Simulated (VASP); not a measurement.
Wanted: the native input for a VASP 6.6.1 run.

- Task: single point
- Functional: PBE
- Dispersion: D3(BJ)
- Potentials or basis: VASP PAW PBE potentials, release 64 (Ru_pv)
- Cutoff: 500 eV
- k mesh: 18 × 18 × 10
- Occupations: gaussian, width 0.1 eV
- Spin: no spin polarisation
- Dipole correction: no
- Further INCAR settings: ALGO = Normal; EDIFF = 1e-06; NBANDS = 21

The structure of Ru lies in POSCAR:

```
Ru
1.0
    2.6975000602      0.0000000000      0.0000000000
   -1.3487500301      2.3361035789      0.0000000000
    0.0000000000      0.0000000000      4.2658172166
Ru
2
Direct
    0.3333333333      0.6666666667      0.2500000000
    0.6666666667      0.3333333333      0.7500000000
```

The input as run:

INCAR

```
SYSTEM = Ru
PREC = Accurate
ENCUT = 500
EDIFF = 1E-6
ISMEAR = 0
SIGMA = 0.1
LREAL = .False.
LASPH = .True.
NELM = 120
ALGO = Normal
ISIF = 2
LWAVE = .False.
LCHARG = .False.
GGA = PE
IVDW = 12
NBANDS = 21
GGA_COMPAT = .False.
```

KPOINTS

```
regular mesh
0
Gamma
  18 18 10
  0 0 0
```

Potentials or basis: VASP PAW PBE potentials, release 64 (Ru_pv).

The run is started by

```sh
$ cat potpaw_PBE.64/Ru_pv/POTCAR > POTCAR
$ mpirun -np 1 vasp_std > vasp.out
```

It gave:

```
Pressure                   : 0.0 GPa
Band gap on the k mesh     : zero (bands 14 and 15 overlap by 3.18 eV)
Dispersion energy per atom : -0.631 eV
```

Run time: 98 s on 1 thread of Intel Xeon 8481C (shared host), peak memory 0.22 GiB.
